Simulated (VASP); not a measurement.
Runs of VASP 6.6.1 on Mo. The structure is that of space group Im-3m (No. 229), or close to it. The cells are those of the table. 

```csv
level,cell,k mesh,gap on the mesh (eV),pressure (GPa)
PBEsol,"a = 2.845, b = 2.806 Å, angles 109.2, 108.8, 111.0°, 1 atom",16 × 16 × 16,none,-26.2
PBEsol,"a = 2.840, b = 2.807, c = 2.827 Å, angles 110.4, 108.4, 110.4°, 1 atom",16 × 16 × 16,none,-24.7
PBEsol,"a = 2.825, b = 2.831 Å, angles 109.1, 109.5, 109.8°, 1 atom",16 × 16 × 16,none,(a)
PBEsol,"a = 2.805 Å, angles 107.9, 110.3, 110.3°, 1 atom",16 × 16 × 16,none,-22.6
PBEsol,"a = 2.822, b = 2.805, c = 2.801 Å, angles 109.4, 109.2, 109.6°, 1 atom",16 × 16 × 16,none,(b)
r2SCAN,"a = 2.815 Å, angles 109.5°, 1 atom",18 × 18 × 18,none,-20.2
```

Alike in all rows: task single point; potentials or basis VASP PAW PBE potentials, release 64 (Mo_sv); no spin polarisation; cutoff (eV) 520; smearing gaussian 0.1 eV.

**Question.** Estimate the missing entries.

**Answer.** (a) -26.7; (b) -24.2.

Caveats: the PAW data sets were made with another functional, which shifts forces and pressure a little; the cell stands under tension (at least some runs); the stress differs along the axes, from -30 to -21 GPa (at least some runs); the stress differs along the axes, from -29 to -22 GPa (at least some runs); the stress differs along the axes, from -28 to -20 GPa (at least some runs).

A k mesh can miss the band edges, and the runs leave out spin-orbit coupling on Mo.

A gap of «none» marks levels without a gap at the run's occupations.

Wall-clock times: r2SCAN single point, 97 s; PBEsol single point (5 runs), 49 s to 5.8 min each. They ran on one MPI rank of virtual AMD Turin. Launch command: `mpirun -np 1 vasp_std > vasp.out`. This isn't a like-for-like benchmark. The hosts were shared with other jobs.
